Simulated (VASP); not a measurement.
# CoO in VASP: further runs

Runs on CoO. Level: r2SCAN. Tasks: single point.

Program: VASP 6.6.1. These are calculated values, not measurements. Logs are shortened: lines on timing, memory, paths and dates and some standing lists are left out, and cuts for length are marked.

## Step 1: The cell of the first run

The typed cell holds 4 atoms: a = 3.198 Å, b = 3.198 Å, c = 5.229 Å, α = 90.00°, β = 90.00°, γ = 120.00°.

## Step 2: Single point, r2SCAN

File POSCAR:

```
CoO
1.0
    3.1976457435      0.0000000000      0.0000000000
   -1.5988228718      2.7692424462      0.0000000000
    0.0000000000      0.0000000000      5.2287097100
Co O
2 2
Direct
    0.0000000000      0.0000000000      0.0034741400
    0.3333333333      0.6666666667      0.5033624100
    0.0000000000      0.0000000000      0.3716088500
    0.3333333333      0.6666666667      0.8715556000
```

File INCAR.step1:

```
SYSTEM = CoO
PREC = Accurate
ENCUT = 520
ISMEAR = 0
SIGMA = 0.02
LREAL = .False.
LASPH = .True.
NELM = 100
NBANDS = 23
GGA = PE
ALGO = Normal
EDIFF = 1E-4
LWAVE = .True.
LCHARG = .False.
```

File INCAR.step2:

```
SYSTEM = CoO
PREC = Accurate
ENCUT = 520
EDIFF = 1E-6
ISMEAR = 0
SIGMA = 0.02
LREAL = .False.
LASPH = .True.
NELM = 100
ALGO = Normal
ISIF = 2
LWAVE = .False.
LCHARG = .False.
METAGGA = R2SCAN
LMIXTAU = .True.
NBANDS = 23
ISTART = 1
```

File KPOINTS:

```
Automatic mesh
0
Gamma
  12 12 6
  0 0 0
```

Potentials or basis: VASP PAW PBE potentials, release 64 (Co, O).

On the command line:

```bash
cat potpaw_PBE.64/Co/POTCAR potpaw_PBE.64/O/POTCAR > POTCAR
cp INCAR.step1 INCAR
mpirun -np 1 vasp_std > vasp.out
cp INCAR.step2 INCAR
mpirun -np 1 vasp_std > vasp.out
```

OUTCAR:

```text
SYSTEM = CoO
   PREC = Accurate
   ENCUT = 520
   EDIFF = 1E-6
   ISMEAR = 0
   LREAL = .False.
   LASPH = .True.
   NELM = 100
   ISIF = 2
   METAGGA = R2SCAN
   ISTART = 1

 ion  position               nearest neighbor table
   1  0.000  0.000  0.003-   3 1.92   4 1.97   4 1.97   4 1.97
   2  0.333  0.667  0.503-   4 1.93   3 1.97   3 1.97   3 1.97
   3  0.000  0.000  0.372-   1 1.92   2 1.97   2 1.97   2 1.97
   4  0.333  0.667  0.872-   2 1.93   1 1.97   1 1.97   1 1.97

  LATTYP: Found a hexagonal cell.
 ALAT       =     3.1976457435
 C/A-ratio  =     1.6351747909

  Lattice vectors:

 A1 = (   3.1976457435,   0.0000000000,   0.0000000000)
 A2 = (  -1.5988228718,   2.7692424462,   0.0000000000)
 A3 = (   0.0000000000,   0.0000000000,   5.2287097100)

Analysis of symmetry for initial positions (statically):
=====================================================================
 Subroutine PRICEL returns:
 Original cell was already a primitive cell.

 Routine SETGRP: Setting up the symmetry group for a
 hexagonal supercell.

 Subroutine GETGRP returns: Found  6 space group operations
 (whereof  6 operations were pure point group operations)
 out of a pool of 24 trial point group operations.

The static configuration has the point symmetry C_3v.

Analysis of symmetry for dynamics (positions and initial velocities):
=====================================================================
 Subroutine PRICEL returns:
 Original cell was already a primitive cell.

 Routine SETGRP: Setting up the symmetry group for a
 hexagonal supercell.

 Subroutine GETGRP returns: Found  6 space group operations
 (whereof  6 operations were pure point group operations)
 out of a pool of 24 trial point group operations.

The dynamic configuration has the point symmetry C_3v.

 Subroutine INISYM returns: Found  6 space group operations
 (whereof  6 operations are pure point group operations),
 and found     1 'primitive' translations

----------------------------------------------------------------------------------------

                                     Primitive cell

  volume of cell :      46.3005

  direct lattice vectors                    reciprocal lattice vectors
     3.197645743  0.000000000  0.000000000     0.312730077  0.180554794  0.000000000
    -1.598822872  2.769242446  0.000000000     0.000000000  0.361109588  0.000000000
     0.000000000  0.000000000  5.228709710     0.000000000  0.000000000  0.191251773

  length of vectors
[... 85 lines left out ...]
   NELM   =    100;   NELMIN=  2; NELMDL=  0     # of ELM steps
   EDIFF  = 0.1E-05   stopping-criterion for ELM
   LREAL  =      F    real-space projection
   EDIFFG = 0.1E-04   stopping-criterion for IOM
   NSW    =      0    number of steps for IOM
   IBRION =     -1    ionic relax: 0-MD 1-quasi-New 2-CG
   NFREE  =      0    steps in history (QN), initial steepest desc. (CG)
   ISIF   =      2    stress and relaxation
   ISYM   =      2    0-nonsym 1-usesym 2-fastsym
   POTIM  = 0.5000    time-step for ionic-motion
   TEBEG  =    0.0;   TEEND  =   0.0 temperature during run
   PSTRESS=    0.0 pullay stress
   NELECT =      30.0000    total number of electrons
   NUPDOWN=      -1.0000    fix difference up-down
   EMIN   =  10.00;   EMAX   =-10.00  energy-range for DOS
   EFERMI =   0.00;   METHOD = LEGACY
   ISMEAR =     0;   SIGMA  =   0.02  broadening in eV -4-tet -1-fermi 0-gaus
   EFERMI_NEDOS =   21; number of points for ismear=-14 and -15
   IALGO  =     38    algorithm
   IMIX   =      4    mixing-type and parameters
     AMIX     =   0.40;   BMIX     =  1.00
     AMIX_MAG =   1.60;   BMIX_MAG =  1.00
  volume/ion in A,a.u.               =      11.58        78.11
  Fermi-wavevector in a.u.,A,eV,Ry     =   1.416620  2.677023 27.304329  2.006812
  Thomas-Fermi vector in A             =   2.537935
   LORBIT       =      0    0 simple, 1 ext, 2 COOP (PROOUT), +10 PAW based schemes
   METAGGA = R2SCAN    functional components
   LHFCALC =     F    Hartree Fock is set to
   AEXX    =    0.0000 exact exchange contribution
   IVDW    =     0    specifies the selected vdW correction
   LEPSILON=     F    determine dielectric tensor
   LRPA    =     F    only Hartree local field effects (RPA)
 non-spin polarized calculation
 Gauss-broadening in eV      SIGMA  =   0.02
  energy-cutoff  :      520.00
  volume of cell :       46.30
 maximum number of plane-waves:      1272
   NGX = 11   NGY = 11   NGZ = 19

 number of electron      30.0000009 magnetization

 Free energy of the ion-electron system (eV)
  ---------------------------------------------------
  ext. energy  EPLUGINS =         0.00000000
  ---------------------------------------------------
  free energy    TOTEN  =       -39.95032381 eV

  energy without entropy =      -39.94891209  energy(sigma->0) =      -39.94961795

 E-fermi :   5.8656     XC(G=0): -11.8301

 val. band max:        5.8571456751   @ k =   0.2500   0.1667   0.3333
 cond. band min:       5.8744465802   @ k =  -0.1667   0.4167   0.1667
 fundamental gap:      0.0173009051
 Fermi energy:         5.8656287046

 k-point     1 :       0.0000    0.0000    0.0000
  band No.  band energies     occupation
      1     -15.5976      2.00000
      2     -15.0192      2.00000
      3      -1.4969      2.00000
      4      -0.2558      2.00000
      5      -0.1035      2.00000
      6      -0.1035      2.00000
[... 613 lines left out ...]
     22      17.6687      0.00000
     23      19.6356      0.00000

 [... further k-points ...]

------------------------ aborting loop because EDIFF is reached ----------------------------------------

  FORCE on cell =-STRESS in cart. coord.  units (eV):
  Direction    XX          YY          ZZ          XY          YZ          ZX
  --------------------------------------------------------------------------------------
  -------------------------------------------------------------------------------------
  Total       -6.4893042     -6.4893042     -4.3914459      0.0000000      0.0000000      0.0000000
  in kB     -224.5550640   -224.5550640   -151.9610415      0.0000000      0.0000000      0.0000000
  external PRESSURE =    -200.3570565 kB  Pullay stress =       0.0000000 kB

 VOLUME and BASIS-vectors are now :
 -----------------------------------------------------------------------------
  energy-cutoff  :      520.00
  volume of cell :       46.30
      direct lattice vectors                 reciprocal lattice vectors
     3.197645743  0.000000000  0.000000000     0.312730077  0.180554794  0.000000000
    -1.598822872  2.769242446  0.000000000     0.000000000  0.361109588  0.000000000
     0.000000000  0.000000000  5.228709710     0.000000000  0.000000000  0.191251773

 POSITION                                       TOTAL-FORCE (eV/Angst)
 -----------------------------------------------------------------------------------
      0.00000      0.00000      0.01817         0.000000     -0.000000     -0.094843
     -0.00000      1.84616      2.63194         0.000000     -0.000000     -0.093474
      0.00000      0.00000      1.94303        -0.000000      0.000000      0.092895
     -0.00000      1.84616      4.55711        -0.000000      0.000000      0.095422
 -----------------------------------------------------------------------------------
    total drift:                               -0.000000     -0.000001      0.041036

  FREE ENERGIE OF THE ION-ELECTRON SYSTEM (eV)
  ---------------------------------------------------
  free  energy   TOTEN  =       -39.9503238069 eV

  energy  without entropy=      -39.9489120941  energy(sigma->0) =      -39.94961795
```

Wall time 7.5 min (1 thread of Intel Xeon 8259CL, shared host); peak memory 0.24 GiB.

Results:

| Item | Value |
| --- | --- |
| Free energy | -39.9503 eV |
| Pressure | -20.0 GPa |
| Largest force | 0.095 eV/Å |
| Band gap on the k mesh | zero (bands 15 and 16 overlap by 1.39 eV) |

Forces on the atoms (eV/Å):
```
Co   0.000  0.000 -0.095
Co   0.000  0.000 -0.093
O    0.000  0.000  0.093
O    0.000  0.000  0.095
```

Stress tensor (GPa, compression positive):
```
-22.46   0.00   0.00
  0.00 -22.46   0.00
  0.00   0.00 -15.20
```

Caveat: the cell stands under tension; the PAW data sets were made with another functional, which shifts forces and pressure a little; the run has no spin polarisation; semilocal functionals often make such compounds metallic where correlation or magnetic order opens a gap, which also shifts bond lengths. With open d or f shells a metallic result of r2SCAN can be an artefact of self-interaction; +U or a hybrid may open a gap.

## Step 3: Single point, r2SCAN

This run uses another cell than the first one, of 9.46 Å³/atom.

File POSCAR:

```
CoO
1.0
    2.7137925099      0.0000000000      0.0000000000
   -1.3568962550      2.3502132541      0.0000000000
    0.0000000000      0.0000000000      5.9330618283
Co O
2 2
Direct
    0.0000000000      0.0000000000      0.0202692950
    0.3333333333      0.6666666667      0.5202662298
    0.0000000000      0.0000000000      0.3547322182
    0.3333333333      0.6666666667      0.8547332570
```

File INCAR.step1:

```
SYSTEM = CoO
PREC = Accurate
ENCUT = 520
ISMEAR = 0
SIGMA = 0.02
LREAL = .FALSE.
LASPH = .TRUE.
NELM = 80
NBANDS = 23
GGA = PE
ALGO = Normal
EDIFF = 1E-4
LWAVE = .TRUE.
LCHARG = .FALSE.
```

File INCAR.step2:

```
SYSTEM = CoO
PREC = Accurate
ENCUT = 520
EDIFF = 1E-6
ISMEAR = 0
SIGMA = 0.02
LREAL = .FALSE.
LASPH = .TRUE.
NELM = 80
ALGO = Normal
ISIF = 2
LWAVE = .FALSE.
LCHARG = .FALSE.
METAGGA = R2SCAN
LMIXTAU = .TRUE.
NBANDS = 23
ISTART = 1
```

File KPOINTS:

```
regular mesh
0
G
  12 12 6
  0 0 0
```

Potentials or basis: VASP PAW PBE potentials, release 64 (Co, O).

On the command line:

```bash
cat potpaw_PBE.64/Co/POTCAR potpaw_PBE.64/O/POTCAR > POTCAR
cp INCAR.step1 INCAR
mpirun -np 1 vasp_std > vasp.out
cp INCAR.step2 INCAR
mpirun -np 1 vasp_std > vasp.out
```

OUTCAR:

```text
SYSTEM = CoO
   PREC = Accurate
   ENCUT = 520
   EDIFF = 1E-6
   ISMEAR = 0
   LREAL = .FALSE.
   LASPH = .TRUE.
   NELM = 80
   ISIF = 2
   METAGGA = R2SCAN
   ISTART = 1

 ion  position               nearest neighbor table
   1  0.000  0.000  0.020-   4 1.85   4 1.85   4 1.85   3 1.98
   2  0.333  0.667  0.520-   3 1.85   3 1.85   3 1.85   4 1.98
   3  0.000  0.000  0.355-   2 1.85   2 1.85   2 1.85   1 1.98
   4  0.333  0.667  0.855-   1 1.85   1 1.85   1 1.85   2 1.98

  LATTYP: Found a hexagonal cell.
 ALAT       =     2.7137925099
 C/A-ratio  =     2.1862621430

  Lattice vectors:

 A1 = (   2.7137925099,   0.0000000000,   0.0000000000)
 A2 = (  -1.3568962550,   2.3502132541,   0.0000000000)
 A3 = (   0.0000000000,   0.0000000000,   5.9330618283)

Analysis of symmetry for initial positions (statically):
=====================================================================
 Subroutine PRICEL returns:
 Original cell was already a primitive cell.

 Routine SETGRP: Setting up the symmetry group for a
 hexagonal supercell.

 Subroutine GETGRP returns: Found 12 space group operations
 (whereof  6 operations were pure point group operations)
[... 171 lines left out ...]

 val. band max:        7.8716965879   @ k =   0.1667   0.0833   0.1667
 cond. band min:       7.8836500819   @ k =   0.2500   0.1667   0.1667
 fundamental gap:      0.0119534940
 Fermi energy:         7.8746735448

 k-point     1 :       0.0000    0.0000    0.0000
  band No.  band energies     occupation
      1     -14.5040      2.00000
      2     -13.9872      2.00000
      3      -1.0370      2.00000
      4       0.3690      2.00000
      5       2.2015      2.00000
      6       2.2015      2.00000
[... 613 lines left out ...]
     22      20.5747      0.00000
     23      21.8358      0.00000

 [... further k-points ...]

------------------------ aborting loop because EDIFF is reached ----------------------------------------

  FORCE on cell =-STRESS in cart. coord.  units (eV):
  Direction    XX          YY          ZZ          XY          YZ          ZX
  --------------------------------------------------------------------------------------
  -------------------------------------------------------------------------------------
  Total        0.3589610      0.3589610      0.0312837     -0.0000000     -0.0000000      0.0000000
  in kB       15.1983007     15.1983007      1.3245428     -0.0000000     -0.0000000      0.0000000
  external PRESSURE =      10.5737147 kB  Pullay stress =       0.0000000 kB

 VOLUME and BASIS-vectors are now :
 -----------------------------------------------------------------------------
  energy-cutoff  :      520.00
  volume of cell :       37.84
      direct lattice vectors                 reciprocal lattice vectors
     2.713792510  0.000000000  0.000000000     0.368488009  0.212746651  0.000000000
    -1.356896255  2.350213254  0.000000000     0.000000000  0.425493303  0.000000000
     0.000000000  0.000000000  5.933061828     0.000000000  0.000000000  0.168547038

 POSITION                                       TOTAL-FORCE (eV/Angst)
 -----------------------------------------------------------------------------------
      0.00000      0.00000      0.12026        -0.000000      0.000000      0.085310
     -0.00000      1.56681      3.08677         0.000000     -0.000000      0.085310
      0.00000      0.00000      2.10465        -0.000000      0.000000     -0.085310
     -0.00000      1.56681      5.07119        -0.000000      0.000000     -0.085310
 -----------------------------------------------------------------------------------
    total drift:                               -0.000004      0.000001      0.027070

  FREE ENERGIE OF THE ION-ELECTRON SYSTEM (eV)
  ---------------------------------------------------
  free  energy   TOTEN  =       -40.7069873029 eV

  energy  without entropy=      -40.7063183367  energy(sigma->0) =      -40.70665282
```

It took 6.2 min on 1 thread of Intel Xeon 8259CL, shared host; peak memory 0.2 GiB.

Results:

| Property | Result |
| --- | --- |
| Free energy | -40.7070 eV |
| Pressure | 1.1 GPa |
| Largest force | 0.085 eV/Å |
| Band gap on the k mesh | zero (bands 15 and 16 overlap by 1.35 eV) |

Forces on the atoms (eV/Å):
```
Co   0.000  0.000  0.085
Co   0.000  0.000  0.085
O    0.000  0.000 -0.085
O    0.000  0.000 -0.085
```

Stress tensor (GPa, compression positive):
```
1.52 0.00 0.00
0.00 1.52 0.00
0.00 0.00 0.13
```

Levels at points of the mesh, in eV from the Fermi level:
| k point | band 12 | band 13 | band 14 | band 15 | band 16 | band 17 | band 18 | band 19 |
| --- | --- | --- | --- | --- | --- | --- | --- | --- |
| (0.00, 0.00, 0.00) | -1.43 | -1.43 | -0.67 | 0.48 | 0.48 | 1.54 | 1.54 | 1.92 |
| (0.50, 0.00, 0.00) | -1.01 | -0.93 | -0.92 | -0.34 | -0.12 | 0.14 | 1.39 | 7.01 |
| (0.00, 0.00, 0.50) | -1.66 | -1.25 | -1.25 | 1.04 | 1.04 | 1.04 | 1.04 | 3.48 |
| (0.50, 0.00, 0.50) | -1.08 | -0.96 | -0.96 | -0.21 | -0.21 | 0.77 | 0.77 | 6.86 |

Caveat: the PAW data sets were made with another functional, which shifts forces and pressure a little; the run has no spin polarisation; semilocal functionals often make such compounds metallic where correlation or magnetic order opens a gap, which also shifts bond lengths. With open d or f shells a metallic result of r2SCAN can be an artefact of self-interaction; +U or a hybrid may open a gap.

(Part 1 of 2 ends here.)
